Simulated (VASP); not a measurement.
Input of a VASP 6.6.1 run:

File INCAR:

```
PREC = Accurate ; ENCUT = 500
EDIFF = 1E-6 ; ISMEAR = 0
SIGMA = 0.01 ; LREAL = F
LASPH = T ; NELM = 120
ALGO = Normal ; ISIF = 2
LWAVE = F ; LCHARG = T
GGA = PE ; LELF = T
LVHAR = T ; NBANDS = 20
GGA_COMPAT = F
```

Contents of KPOINTS:

```
regular mesh
0
Gamma
  6 6 2
```

File POSCAR:

```
SnSe2
1.0
    3.8251638350      0.0000000000      0.0000000000
   -1.9125819175      3.3126890547      0.0000000000
    0.0000000000      0.0000000000      6.2270561801
Sn Se
1 2
Direct
    0.0000000000      0.0000000000      0.0000000000
    0.3333333333      0.6666666667      0.2530760414
    0.6666666667      0.3333333333      0.7469239586
```

Potentials or basis: VASP PAW PBE potentials, release 64 (Sn_d, Se).

Run with:

```bash
$ cat potpaw_PBE.64/Sn_d/POTCAR potpaw_PBE.64/Se/POTCAR > POTCAR
$ mpirun -np 1 vasp_std > vasp.out
```

(1) What does it give for the band gap on the k mesh?

(2) Estimate the pressure.

## Answers

(1) 0.79 eV (least direct gap 1.12 eV).

(2) 3.0 GPa.

Caveat: the k points lie up to 0.50 Å⁻¹ apart; semilocal functionals underestimate gaps, and a narrow one can read as zero; spin-orbit coupling is left out, which moves the levels of the heavy elements; this functional lacks dispersion, which binds layers or chains, so the pressure and a relaxed spacing across them are unreliable.

Timing: the PBE single point behind this (3 atoms in its input) took 18 s on one MPI rank of Intel Xeon (Emerald Rapids). The host was shared with other jobs.
